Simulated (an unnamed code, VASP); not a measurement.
# TlO7 in VASP and in the unnamed code

```xyz
8
Lattice="4.5479 0.0000 0.0000 0.0000 4.5479 0.0000 0.0000 0.0000 4.5479" Properties=species:S:1:pos:R:3 pbc="T T T"
Tl    2.2740    2.2740    2.2740
O     0.5457    2.2740    2.2740
O     4.0022    2.2740    2.2740
O     2.2740    0.5457    2.2740
O     2.2740    4.0022    2.2740
O     2.2740    2.2740    0.5457
O     2.2740    2.2740    4.0022
O     0.0000    0.0000    0.0000
```

Alike in both runs: task relaxation of cell and atoms; functional PBE; k mesh 4 × 4 × 4; occupations gaussian, width 0.1 eV; no spin polarisation.

|  | VASP | unnamed code |
| --- | --- | --- |
| version | VASP 6.6.1 | unnamed code |
| potentials or method | VASP PAW PBE potentials, release 64 (Tl_d, O), cutoff 600 eV | scalar-relativistic, plane waves, PAW |
| valence electrons in the cell | 55 | 55 |

|  | VASP | unnamed code | unnamed code less VASP |
| --- | --- | --- | --- |
| gap on the k mesh at the Fermi level, each at its own relaxed structure (eV) | none | none | - |
| relaxed volume (Å³/atom) | 23.90 | 42.40 | +18.503 |
| relaxed cell length with the largest relative difference (Å) | 5.761 | 6.974 | +1.2134 |

A gap of «none» marks a metal or a gap that the smearing closes. One of these differences is far larger than is usual between the two programs; its cause wasn't traced.

Neither program's run includes spin-orbit coupling. Noted on VASP's run: the standard files for N, O and F lose accuracy on very short bonds; the volume moved by over 15 %.

How long it took:

- unnamed code: 108 s of wall time on 1 thread of an Arm Neoverse V2, started by `dft run input.yaml --threads 1 --pin off --max-ram 2048MiB --backend cpu --events-out ev --progress --plain --runs-dir out`.

Each run was timed once on a shared host, so it is rough. The unnamed code's time covers its whole relaxation, of 27 steps. The unnamed code was a development build.
